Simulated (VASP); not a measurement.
# MgS (Fm-3m) in VASP: single point with PBE

Aim: the single point of MgS with PBE.

Everything below comes from runs of VASP 6.6.1. Logs are shortened: lines on timing, memory, paths and dates and some standing lists are left out, and cuts for length are marked.

## Step 1: The cell of the first run

Symmetry: Fm-3m, No. 225, cubic system. The conventional cell has a = 5.230 Å, b = 5.230 Å, c = 5.230 Å, α = 90.00°, β = 90.00°, γ = 90.00°. Mg (site symmetry m-3m) has 6 S at 2.61 Å within 3.4 Å. S (site symmetry m-3m) has 6 Mg at 2.61 Å within 3.4 Å.

## Step 2: Single point, PBE, non-collinear spin, zero start, spin-orbit coupling

File INCAR:

```
PREC     = Accurate       # precision mode
ENCUT    = 600            # plane-wave cutoff, eV
EDIFF    = 1E-6           # SCF threshold, eV
ISMEAR   = 0              # smearing method
SIGMA    = 0.02           # smearing width, eV
LREAL    = F              # projectors in reciprocal space
LASPH    = T              # aspherical terms in the spheres
NELM     = 200            # most SCF steps
ALGO     = Normal         # electronic algorithm
ISIF     = 2              # what is computed and relaxed
LWAVE    = F              # write WAVECAR
LCHARG   = T              # write CHGCAR
MAGMOM   = 0 0 0 0 0 0 0 0 0 0 0 0 # initial moments
LORBIT   = 11             # projections on sites
LSORBIT  = T              # spin-orbit coupling
GGA_COMPAT= F            
LORBMOM  = T            
GGA      = PE             # functional
LVHAR    = T            
NBANDS   = 30             # bands
```

File KPOINTS:

```
regular mesh
0
Gamma
  6 6 4
```

File POSCAR:

```
MgS
1.0
    3.6978439462      0.0000000000      0.0000000000
    0.0000000000      3.6978439462      0.0000000000
    0.0000000000      0.0000000000      5.2295410522
Mg S
2 2
Direct
    0.0000000000      0.0000000000      0.0000000000
    0.5000000000      0.5000000000      0.5000000000
    0.5000000000      0.5000000000      0.0000000000
    0.0000000000      0.0000000000      0.5000000000
```

Potentials or basis: VASP PAW PBE potentials, release 64 (Mg, S).

Launch:

```sh
> cat potpaw_PBE.64/Mg/POTCAR potpaw_PBE.64/S/POTCAR > POTCAR
> mpirun -np 1 vasp_ncl > vasp.out
```

OUTCAR:

```text
PREC = Accurate
   ENCUT = 600
   EDIFF = 1E-6
   ISMEAR = 0
   LREAL = F
   LASPH = T
   NELM = 200
   ISIF = 2
   LORBIT = 11
   LSORBIT = T
   GGA = PE

 ion  position               nearest neighbor table
   1  0.000  0.000  0.000-   4 2.61   4 2.61   3 2.61   3 2.61   3 2.61   3 2.61
   2  0.500  0.500  0.500-   3 2.61   3 2.61   4 2.61   4 2.61   4 2.61   4 2.61
   3  0.500  0.500  0.000-   2 2.61   2 2.61   1 2.61   1 2.61   1 2.61   1 2.61
   4  0.000  0.000  0.500-   1 2.61   1 2.61   2 2.61   2 2.61   2 2.61   2 2.61

  LATTYP: Found a simple tetragonal cell.
 ALAT       =     3.6978439462
 C/A-ratio  =     1.4142135602

  Lattice vectors:

 A1 = (   3.6978439462,   0.0000000000,   0.0000000000)
 A2 = (   0.0000000000,   3.6978439462,   0.0000000000)
 A3 = (   0.0000000000,   0.0000000000,   5.2295410522)

Analysis of symmetry for initial positions (statically):
=====================================================================
 Subroutine PRICEL returns following result:

  LATTYP: Found a face centered cubic cell.
 ALAT       =     5.2295410562
[... 12 lines left out ...]
 Subroutine GETGRP returns: Found 16 space group operations
 (whereof 16 operations were pure point group operations)
 out of a pool of 16 trial point group operations.

The static configuration has the point symmetry D_4h.

Analysis of symmetry for dynamics (positions and initial velocities):
=====================================================================
 Subroutine PRICEL returns following result:

  LATTYP: Found a face centered cubic cell.
 ALAT       =     5.2295410562
[... 12 lines left out ...]
 Subroutine GETGRP returns: Found 16 space group operations
 (whereof 16 operations were pure point group operations)
 out of a pool of 16 trial point group operations.

The dynamic configuration has the point symmetry D_4h.

Analysis of structural, dynamic, and magnetic symmetry:
=====================================================================
 Subroutine PRICEL returns following result:

  LATTYP: Found a face centered cubic cell.
 ALAT       =     5.2295410562
[... 12 lines left out ...]
 Subroutine GETGRP returns: Found 16 space group operations
 (whereof 16 operations were pure point group operations)
 out of a pool of 16 trial point group operations.

The overall configuration has the point symmetry D_4h.

 Subroutine INISYM returns: Found 16 space group operations
 (whereof 16 operations are pure point group operations),
 and found     2 'primitive' translations

----------------------------------------------------------------------------------------

                                     Primitive cell

  volume of cell :      35.7545

  direct lattice vectors                    reciprocal lattice vectors
    -1.848921973 -1.848921973 -2.614770526    -0.270427853  0.000000000 -0.191221369
     1.848921973 -1.848921973 -2.614770526     0.270427853  0.000000000 -0.191221369
     0.000000000 -3.697843946 -0.000000000    -0.000000000 -0.270427853  0.191221369

  length of vectors
     3.697843943  3.697843943  3.697843946     0.331205127  0.331205127  0.331205127

  position of ions in fractional coordinates (direct lattice)
     0.000000000  0.000000000  0.000000000
     0.500000000  0.500000000  0.500000000

  ion indices of the primitive-cell ions
   primitive index   ion index
                 1           1
                 2           4

----------------------------------------------------------------------------------------

 KPOINTS: regular mesh

Automatic generation of k-mesh.
 Grid dimensions read from file:
 generate k-points for:    6    6    4

 Generating k-lattice:

  Cartesian coordinates                     Fractional coordinates (reciprocal lattice)
     0.045071309  0.000000000  0.000000000     0.166666667  0.000000000  0.000000000
     0.000000000  0.045071309  0.000000000     0.000000000  0.166666667  0.000000000
     0.000000000  0.000000000  0.047805342     0.000000000  0.000000000  0.250000000

  Length of vectors
     0.045071309  0.045071309  0.047805342

[... 103 lines left out ...]
  free energy    TOTEN  =       -17.00676400 eV

  energy without entropy =      -17.00676400  energy(sigma->0) =      -17.00676400

 E-fermi :   3.7122     XC(G=0):  -9.6261

 val. band max:        3.6230403691   @ k =   0.0000   0.0000   0.0000
 cond. band min:       6.3340399552   @ k =   0.5000   0.5000   0.0000
 fundamental gap:      2.7109995860
 Fermi energy:         3.7121900458

 k-point     1 :       0.0000    0.0000    0.0000
  band No.  band energies     occupation
      1      -8.9895      1.00000
      2      -8.9895      1.00000
      3      -7.3629      1.00000
      4      -7.3629      1.00000
      5      -0.5226      1.00000
      6      -0.5226      1.00000
[... 733 lines left out ...]
     27      10.4870      0.00000
     28      10.4870      0.00000

 [... further k-points ...]

 [bands above 28 left out]

------------------------ aborting loop because EDIFF is reached ----------------------------------------

  FORCE on cell =-STRESS in cart. coord.  units (eV):
  Direction    XX          YY          ZZ          XY          YZ          ZX
  --------------------------------------------------------------------------------------
  -------------------------------------------------------------------------------------
  Total       -0.1079725     -0.1079725     -0.1257887      0.0000000      0.0000000      0.0000000
  in kB       -2.4191518     -2.4191518     -2.8183272      0.0000000      0.0000000      0.0000000
  external PRESSURE =      -2.5522102 kB  Pullay stress =       0.0000000 kB

 VOLUME and BASIS-vectors are now :
 -----------------------------------------------------------------------------
  energy-cutoff  :      600.00
  volume of cell :       71.51
      direct lattice vectors                 reciprocal lattice vectors
     3.697843946  0.000000000  0.000000000     0.270427853  0.000000000  0.000000000
     0.000000000  3.697843946  0.000000000     0.000000000  0.270427853  0.000000000
     0.000000000  0.000000000  5.229541052     0.000000000  0.000000000  0.191221369

 POSITION                                       TOTAL-FORCE (eV/Angst)
 -----------------------------------------------------------------------------------
      0.00000      0.00000      0.00000        -0.000000     -0.000000     -0.000000
      1.84892      1.84892      2.61477        -0.000000     -0.000000      0.000000
      1.84892      1.84892      0.00000         0.000000      0.000000     -0.000000
      0.00000      0.00000      2.61477        -0.000000     -0.000000     -0.000000
 -----------------------------------------------------------------------------------
    total drift:                                0.000000      0.000000     -0.000000

  FREE ENERGIE OF THE ION-ELECTRON SYSTEM (eV)
  ---------------------------------------------------
  free  energy   TOTEN  =       -17.0067640015 eV

  energy  without entropy=      -17.0067640015  energy(sigma->0) =      -17.00676400

 orbital moment (x)

 # of ion     p       d       tot
 ----------------------------------------
  1         0.000   0.000   0.000
  2         0.000  -0.000   0.000
  3        -0.000   0.000  -0.000
  4         0.000   0.000   0.000
 ----------------------------------------
            0.000   0.000   0.000

 orbital moment (y)

 # of ion     p       d       tot
 ----------------------------------------
  1        -0.000   0.000  -0.000
  2         0.000   0.000   0.000
  3         0.000   0.000   0.000
  4         0.000   0.000   0.000
 ----------------------------------------
            0.000   0.000   0.000

 orbital moment (z)

 # of ion     p       d       tot
 ----------------------------------------
  1         0.000   0.000   0.000
  2         0.000   0.000   0.000
  3         0.000   0.000   0.000
  4         0.000   0.000   0.000
 ----------------------------------------
            0.000   0.000   0.000

 Spin-Orbit-Coupling matrix elements

 Ion:    1  E_soc:     -0.0000342
 l=   1
     0.0000000    -0.0000057    -0.0000057
    -0.0000057     0.0000000    -0.0000057
    -0.0000057    -0.0000057     0.0000000
 l=   2
     0.0000000    -0.0000000     0.0000000    -0.0000000    -0.0000000
    -0.0000000     0.0000000    -0.0000000     0.0000000     0.0000000
     0.0000000    -0.0000000     0.0000000    -0.0000000     0.0000000
    -0.0000000     0.0000000    -0.0000000     0.0000000     0.0000000
    -0.0000000     0.0000000     0.0000000     0.0000000     0.0000000
 l=   3
     0.0000000     0.0000000     0.0000000     0.0000000     0.0000000     0.0000000     0.0000000
     0.0000000     0.0000000     0.0000000     0.0000000     0.0000000     0.0000000     0.0000000
     0.0000000     0.0000000     0.0000000     0.0000000     0.0000000     0.0000000     0.0000000
     0.0000000     0.0000000     0.0000000     0.0000000     0.0000000     0.0000000     0.0000000
[... 49 lines left out ...]
 l=   2
     0.0000000     0.0000000     0.0000000     0.0000000     0.0000000
     0.0000000     0.0000000     0.0000000     0.0000000     0.0000000
     0.0000000     0.0000000     0.0000000     0.0000000     0.0000000
     0.0000000     0.0000000     0.0000000     0.0000000     0.0000000
     0.0000000     0.0000000     0.0000000     0.0000000     0.0000000
 l=   3
     0.0000000     0.0000000     0.0000000     0.0000000     0.0000000     0.0000000     0.0000000
     0.0000000     0.0000000     0.0000000     0.0000000     0.0000000     0.0000000     0.0000000
     0.0000000     0.0000000     0.0000000     0.0000000     0.0000000     0.0000000     0.0000000
     0.0000000     0.0000000     0.0000000     0.0000000     0.0000000     0.0000000     0.0000000
     0.0000000     0.0000000     0.0000000     0.0000000     0.0000000     0.0000000     0.0000000
     0.0000000     0.0000000     0.0000000     0.0000000     0.0000000     0.0000000     0.0000000
     0.0000000     0.0000000     0.0000000     0.0000000     0.0000000     0.0000000     0.0000000

 total charge

# of ion       s       p       d       tot
------------------------------------------
    1        0.135   0.124   0.038   0.298
    2        0.135   0.124   0.038   0.298
    3        1.314   2.496   0.000   3.809
    4        1.314   2.496   0.000   3.809
--------------------------------------------------
tot          2.898   5.239   0.076   8.214

 magnetization (x)

# of ion       s       p       d       tot
------------------------------------------
    1       -0.000   0.000   0.000  -0.000
    2       -0.000  -0.000   0.000  -0.000
    3       -0.000  -0.000   0.000  -0.000
    4       -0.000  -0.000   0.000  -0.000
--------------------------------------------------
tot         -0.000  -0.000   0.000  -0.000

 magnetization (y)

# of ion       s       p       d       tot
------------------------------------------
    1       -0.000  -0.000   0.000  -0.000
    2       -0.000   0.000  -0.000  -0.000
    3       -0.000   0.000   0.000   0.000
    4       -0.000   0.000   0.000   0.000
--------------------------------------------------
tot         -0.000   0.000   0.000   0.000

 magnetization (z)

# of ion       s       p       d       tot
------------------------------------------
    1        0.000   0.000   0.000   0.000
    2        0.000   0.000   0.000   0.000
    3        0.000   0.000   0.000   0.000
    4        0.000   0.000   0.000   0.000
--------------------------------------------------
tot          0.000   0.000   0.000   0.000
```

Run time: 3.2 min. Hardware: 1 thread of Oxide Virtual Turin-like, shared host; peak memory 0.37 GiB.

What came out:

| Property | Result |
| --- | --- |
| Free energy | -17.0068 eV |
| Pressure | -0.3 GPa |
| Net moment | 0.00 μB per cell |
| Valence electrons inside the program's atomic spheres | Mg 0.30; S 3.81 |

Moments on the atoms (μB; x, y, z):
```
Mg  0.00 0.00 0.00
Mg  0.00 0.00 0.00
S   0.00 0.00 0.00
S   0.00 0.00 0.00
```
